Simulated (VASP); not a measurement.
Input of a VASP 6.6.1 run:

INCAR

```
SYSTEM = Mo
PREC = Accurate
ENCUT = 400
EDIFF = 1E-6
ISMEAR = 0
SIGMA = 0.1
LREAL = .FALSE.
LASPH = .TRUE.
NELM = 120
ALGO = Normal
ISIF = 2
LWAVE = .FALSE.
LCHARG = .FALSE.
LDIPOL = .TRUE.
IDIPOL = 3
DIPOL = 0.5 0.5 0.488
GGA = PE
NBANDS = 118
GGA_COMPAT = .FALSE.
NELMDL = -8
```

The input KPOINTS:

```
regular mesh
0
G
  12 12 1
  0 0 0
```

Contents of POSCAR:

```
Mo
1.0
    5.6992806600      0.0000000000      0.0000000000
   -2.8496403200      4.9357218400      0.0000000000
    0.0000000000      0.0000000000     26.9801649698
Mo
15
Direct
    0.3333333331      0.1666666663      0.3706426559
    0.3333333326      0.6666666663      0.3706426559
    0.8333333331      0.1666666657      0.3706426559
    0.8333333325      0.6666666657      0.3706426559
    0.1666666663      0.3333333332      0.4568808884
    0.1666666657      0.8333333332      0.4568808884
    0.6666666663      0.3333333326      0.4568808884
    0.6666666657      0.8333333326      0.4568808884
    0.0046255843      0.0023127922      0.5421276754
   -0.0000000006      0.5000000000      0.5372870031
    0.4976872078      0.0023127916      0.5421276754
    0.4976872073      0.4953744151      0.5421276754
    0.3383780622      0.6691890312      0.6165647322
    0.8308109683      0.1616219360      0.6165647322
    0.8308109677      0.6691890306      0.6165647322
```

Potentials or basis: VASP PAW PBE potentials, release 64 (Mo_sv).

Launch:

```sh
$ cat potpaw_PBE.64/Mo_sv/POTCAR > POTCAR
$ mpirun -np 1 vasp_std > vasp.out
```

Problem. Estimate the largest force.

Solution. 0.432 eV/Å.

Problem. Predict the band gap on the k mesh.

Solution. Zero (bands 105 and 106 overlap by 0.55 eV).

Forces in eV/Å, atoms in the order of the input:
```
Mo   0.000  0.000  0.375
Mo   0.017  0.010  0.197
Mo   0.000 -0.020  0.197
Mo  -0.017  0.010  0.197
Mo   0.149 -0.086 -0.396
Mo   0.000  0.172 -0.396
Mo  -0.149 -0.086 -0.396
Mo   0.000  0.000 -0.003
Mo   0.004  0.002  0.058
Mo   0.000  0.000  0.017
Mo  -0.004  0.002  0.058
Mo   0.000 -0.005  0.058
Mo  -0.036 -0.021  0.012
Mo   0.000  0.042  0.012
Mo   0.036 -0.021  0.012
```

Caveat: the cell differs from its parent crystal (atoms taken out).

Run time: a run of the PBE single point behind this (15 atoms in its input) took 48 min of wall time on one MPI rank of Intel Xeon 6975P-C (Granite Rapids). The host was shared, so the time is rough.
